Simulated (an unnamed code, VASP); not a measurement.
## Two plane-wave programs on Si3N4

The input INCAR:

```
PREC = Accurate
ENCUT = 520
EDIFF = 1E-8
ISMEAR = -1
SIGMA = 0.02
LREAL = F
LASPH = T
NELM = 80
ALGO = Normal
ISIF = 2
LWAVE = F
LCHARG = F
GGA = PE
LEFG = T
NBANDS = 45
```

Contents of KPOINTS:

```
regular mesh
0
Gamma
  4 4 10
```

POSCAR

```
Si3N4
1.0
    7.6015000000      0.0000000000      0.0000000000
   -3.8007500000      6.5830921069      0.0000000000
    0.0000000000      0.0000000000      2.9061000000
Si N
6 8
Direct
    0.7684770000      0.1745690000      0.2500000000
    0.5939080000      0.7684770000      0.7500000000
    0.8254310000      0.5939080000      0.2500000000
    0.2315230000      0.8254310000      0.7500000000
    0.4060920000      0.2315230000      0.2500000000
    0.1745690000      0.4060920000      0.7500000000
    0.0304900000      0.3302600000      0.2500000000
    0.7002300000      0.0304900000      0.7500000000
    0.6697400000      0.7002300000      0.2500000000
    0.9695100000      0.6697400000      0.7500000000
    0.2997700000      0.9695100000      0.2500000000
    0.3302600000      0.2997700000      0.7500000000
    0.6666666667      0.3333333333      0.2500000000
    0.3333333333      0.6666666667      0.7500000000
```

Input for the unnamed code:

```yaml
crystal:
  lattice:
    - [7.6015, 0.0, 0.0]
    - [-3.80075, 6.5830921069, 0.0]
    - [0.0, 0.0, 2.9061]
  atoms:
    - { symbol: Si, position: [0.768477, 0.174569, 0.25] }
    - { symbol: Si, position: [0.593908, 0.768477, 0.75] }
    - { symbol: Si, position: [0.825431, 0.593908, 0.25] }
    - { symbol: Si, position: [0.231523, 0.825431, 0.75] }
    - { symbol: Si, position: [0.406092, 0.231523, 0.25] }
    - { symbol: Si, position: [0.174569, 0.406092, 0.75] }
    - { symbol: "N", position: [0.03049, 0.33026, 0.25] }
    - { symbol: "N", position: [0.70023, 0.03049, 0.75] }
    - { symbol: "N", position: [0.66974, 0.70023, 0.25] }
    - { symbol: "N", position: [0.96951, 0.66974, 0.75] }
    - { symbol: "N", position: [0.29977, 0.96951, 0.25] }
    - { symbol: "N", position: [0.33026, 0.29977, 0.75] }
    - { symbol: "N", position: [0.6666666667, 0.3333333333, 0.25] }
    - { symbol: "N", position: [0.3333333333, 0.6666666667, 0.75] }
kpoints:
  mp_grid: { grid: [4, 4, 10] }
scf:
  occupations: { method: fermi_dirac, width: 0.02 }
hamiltonian:
  xc: pbe
  pseudopotentials: { kind: paw }
output:
  forces: true
  stress: true
  populations: true
  efg:
    quadrupole_moments_barn: { "N": 0.02044 }
    contact_densities: true
  write_density: true
  write_potential: true
  elf: true
  volumetric_format: npy
```

Alike in both runs: task electric field gradients; functional PBE; k mesh 4 × 4 × 10; occupations fermi-dirac, width 0.02 eV; no spin polarisation.

|  | VASP | unnamed code |
| --- | --- | --- |
| version | VASP 6.6.1 | unnamed code |
| potentials or method | VASP PAW PBE potentials, release 64 (Si, N) | plane-wave PAW, scalar-relativistic |
| plane-wave cutoff (eV) | 520 | 420 |
| valence electrons in the cell | 64 | 64 |

The unnamed code gave:

| Property | Result |
| --- | --- |
| gap on the k mesh at the Fermi level (eV) | 4.33 |
| pressure (GPa) | 5.8 |
| traceless stress, the component that is largest in VASP (GPa) | -0.03 |
| rms of the force components (eV/Å) | 0.018 |
| size of Vzz on the site where it differs most (V/Å²) | 48.9 |

Estimate VASP's values.

gap on the k mesh at the Fermi level (eV): 4.32; pressure (GPa): 5.5; traceless stress, the component that is largest in VASP (GPa): -0.07; rms of the force components (eV/Å): 0.019; size of Vzz on the site where it differs most (V/Å²): 46.1.

Atom by atom the forces differ by 0.002 eV/Å (rms over components).

Cost of the runs:

|  | unnamed code | VASP |
| --- | --- | --- |
| wall time | 16 s | not given |
| run on | 1 thread | 1 core |
| processor | Intel Xeon Platinum 8259CL (Skylake/Cascade Lake) | Intel Xeon Platinum 8488C (Sapphire Rapids) |
| launch command | `dft run input.yaml --threads 1 --pin off --max-ram 2560MiB --backend cpu --events-out ev --progress --plain --runs-dir out` | `mpirun -np 1 vasp_std > vasp.out` |

Each time is that of a single run on a shared host, so it is rough. A run may also have computed things that aren't shown. The unnamed code was a development build. These times show the scale of the cost.
